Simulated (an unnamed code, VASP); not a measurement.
# One calculation of InGaPb3, two programs

File INCAR:

```
SYSTEM = InGaPb3
  PREC = Accurate
  ENCUT = 600
  EDIFF = 1E-6
  ISMEAR = 0
  SIGMA = 0.1
  LREAL = .False.
  LASPH = .True.
  NELM = 100
  ALGO = Normal
  ISIF = 3
  LWAVE = .False.
  LCHARG = .False.
  GGA = PE
  IBRION = 2
  NSW = 90
  EDIFFG = -0.04
```

File KPOINTS:

```
regular mesh
0
Gamma
  3 3 3
  0 0 0
```

Contents of POSCAR:

```
InGaPb3
1.0
    3.6364143100      2.0994847800      3.0773481800
   -3.6364143100      2.0994847800      3.0773481800
    0.0000000000     -4.1989695600      3.0773481800
In Ga Pb
1 1 3
Direct
    0.5394300200      0.5394300200      0.5394300200
    0.0100000000      0.0100000000      0.0100000000
    0.5069299900      0.9987400200      0.5069299900
    0.5069299900      0.5069299900      0.9987400200
    0.9987400200      0.5069299900      0.5069299900
```

Input for the unnamed code:

```yaml
crystal:
  lattice:
    - [3.63641431, 2.09948478, 3.07734818]
    - [-3.63641431, 2.09948478, 3.07734818]
    - [0.0, -4.19896956, 3.07734818]
  atoms:
    - { symbol: In, position: [0.53943002, 0.53943002, 0.53943002] }
    - { symbol: Ga, position: [0.01, 0.01, 0.01] }
    - { symbol: Pb, position: [0.50692999, 0.99874002, 0.50692999] }
    - { symbol: Pb, position: [0.50692999, 0.50692999, 0.99874002] }
    - { symbol: Pb, position: [0.99874002, 0.50692999, 0.50692999] }
basis:
  ecutwfc: 420
kpoints:
  mp_grid: { grid: [3, 3, 3] }
hamiltonian:
  xc: pbe
scf:
  occupations: { method: gaussian, width: 0.1 }
  lower_state_search: "off"
output:
  forces: true
  stress: true
  eigenvalues: true
relax:
  adjacent_minimum: "off"
  f_tol: 0.04
  max_steps: 70
  cell: { stress_tol: 0.4 }
```

Change from the starting cell: species swapped into the CsGeI3 type (R3m, No. 160).

Alike in both runs: task relaxation of cell and atoms; functional PBE; k mesh 3 × 3 × 3; occupations gaussian, width 0.1 eV; no spin polarisation.

```csv
,VASP,unnamed code
version,VASP 6.6.1,unnamed code
potentials or method,"VASP PAW PBE potentials, release 64 (In_d, Ga_d, Pb_d), cutoff 600 eV","scalar-relativistic, plane waves, PAW"
valence electrons in the cell,68,68
```

The unnamed code gave:

* gap on the k mesh at the Fermi level, each at its own relaxed structure (eV): none
* relaxed volume (Å³/atom): 33.82
* relaxed cell length with the largest relative difference (Å): 5.889

Task: Estimate VASP's values.

Result: gap on the k mesh at the Fermi level, each at its own relaxed structure (eV): none; relaxed volume (Å³/atom): 38.20; relaxed cell length with the largest relative difference (Å): 6.230.

A gap of «none» marks a metal or a gap that the smearing closes. One of these differences is far larger than is usual between the two programs; its cause wasn't traced.

The k mesh is coarse, so the values compare programs but aren't converged. Spin-orbit coupling is off throughout. Noted on VASP's run: the volume moved by over 15 %.

Time and hardware:

|  | unnamed code | VASP |
| --- | --- | --- |
| wall time | 136 s | not given |
| run on | 1 thread | 1 core |
| processor | Intel Xeon Platinum 8375C (Ice Lake) | Intel Xeon Platinum 8559C (Emerald Rapids) |
| launch command | `dft run input.yaml --threads 1 --pin off --max-ram 2560MiB --backend cpu --events-out ev --progress --plain --runs-dir out` | `mpirun -np 1 vasp_std > vasp.out` |

Each time is that of a single run on a host shared with other jobs, which can slow it. The unnamed code's time covers its whole relaxation, of 25 steps. The unnamed code was a development build.
